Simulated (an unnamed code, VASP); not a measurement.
Two plane-wave programs on Ga4AsN3

POSCAR

```
Ga4AsN3
1.0
   -2.4096374658      2.4096374658      4.7187606048
    2.4096374658     -2.4096374658      4.7187606048
    2.4096374658      2.4096374658     -4.7187606048
N Ga As
3 4 1
Direct
    0.2500000000      0.7500000000      0.5000000000
    0.5000000000      0.5000000000      0.0000000000
    0.7500000000      0.2500000000      0.5000000000
    0.8557903299      0.4185398559      0.0000000000
    0.1442096701      0.1442096701      0.5627495260
    0.4185398559      0.8557903299      0.0000000000
    0.5814601441      0.5814601441      0.4372504740
    0.0000000000      0.0000000000      0.0000000000
```

The input INCAR.step1:

```
ALGO = Normal ; EDIFF = 1E-4
ENCUT = 520 ; GGA = PE
ISMEAR = 0 ; LASPH = True
LCHARG = False ; LREAL = False
LWAVE = True ; NBANDS = 46
NELM = 100 ; PREC = Accurate
SIGMA = 0.01
```

Contents of INCAR.step2:

```
ALGO = Normal ; EDIFF = 1E-7
ENCUT = 520 ; ISIF = 2
ISMEAR = 0 ; ISTART = 1
LASPH = True ; LCHARG = False
LMIXTAU = True ; LREAL = False
LWAVE = False ; METAGGA = R2SCAN
NBANDS = 46 ; NELM = 100
PREC = Accurate ; SIGMA = 0.01
```

KPOINTS

```
k-points
0
Gamma
  8 8 8
```

Input for the unnamed code:

```yaml
crystal:
  lattice:
    - [-2.4096374658, 2.4096374658, 4.7187606048]
    - [2.4096374658, -2.4096374658, 4.7187606048]
    - [2.4096374658, 2.4096374658, -4.7187606048]
  atoms:
    - { symbol: "N", position: [0.25, 0.75, 0.5] }
    - { symbol: Ga, position: [0.8557903299, 0.4185398559, 0.0] }
    - { symbol: "N", position: [0.5, 0.5, 0.0] }
    - { symbol: Ga, position: [0.1442096701, 0.1442096701, 0.562749526] }
    - { symbol: "N", position: [0.75, 0.25, 0.5] }
    - { symbol: Ga, position: [0.4185398559, 0.8557903299, 0.0] }
    - { symbol: As, position: [0.0, 0.0, 0.0] }
    - { symbol: Ga, position: [0.5814601441, 0.5814601441, 0.437250474] }
kpoints:
  mp_grid: { grid: [8, 8, 8] }
  band_path:
    path:
      - [0.0, 0.0, 0.0]
      - [0.0, 0.0, 0.5]
      - [0.25, 0.25, 0.25]
      - [0.0, 0.5, 0.0]
      - [0.5, 0.5, -0.5]
      - [0.3151909835, 0.6848090165, -0.3151909835]
      - [-0.3151909835, 0.3151909835, 0.3151909835]
      - [-0.130381967, 0.130381967, 0.5]
      - [0.5, 0.5, -0.130381967]
    npoints: 1
hamiltonian:
  xc: r2scan
scf:
  occupations: { method: fixed }
  n_extra_bands: 6
output:
  forces: true
  stress: true
  eigenvalues: true
  write_density: true
  write_potential: true
  elf: true
  volumetric_format: npy
```

Alike in both runs: task single point; functional r2SCAN; k mesh 8 × 8 × 8; no spin polarisation.

|  | VASP | unnamed code |
| --- | --- | --- |
| version | VASP 6.6.1 | unnamed code |
| potentials or method | VASP PAW PBE potentials, release 64 (N, Ga_d, As) | plane waves, PAW |
| plane-wave cutoff (eV) | 520 | 500 |
| occupations | gaussian, width 0.01 eV | fixed |
| valence electrons in the cell | 72 | 82 |

|  | VASP | unnamed code | unnamed code less VASP |
| --- | --- | --- | --- |
| gap on the k mesh at the Fermi level (eV) | 0.66 | 0.68 | +0.016 |
| pressure (GPa) | 0.7 | 0.0 | -0.67 |
| rms of the force components (eV/Å) | 0.010 | 0.002 | -0.0079 |

VASP's potentials were made for PBE, not for r2SCAN. VASP's potentials hold 72 valence electrons a cell and the unnamed code's 82, so a difference there can come from the potentials and not from the codes.

Time and hardware:

- unnamed code: 24 s of wall time on 4 threads of an Arm Neoverse V1, started by `dft run input.yaml --threads 4 --pin off --max-ram 6451MiB --backend cpu --events-out ev --progress --plain --runs-dir out`.

Each run was timed once on a host shared with other jobs, which can slow it. A run may also have computed things that aren't shown. The unnamed code was a development build. These times show the scale of the cost.
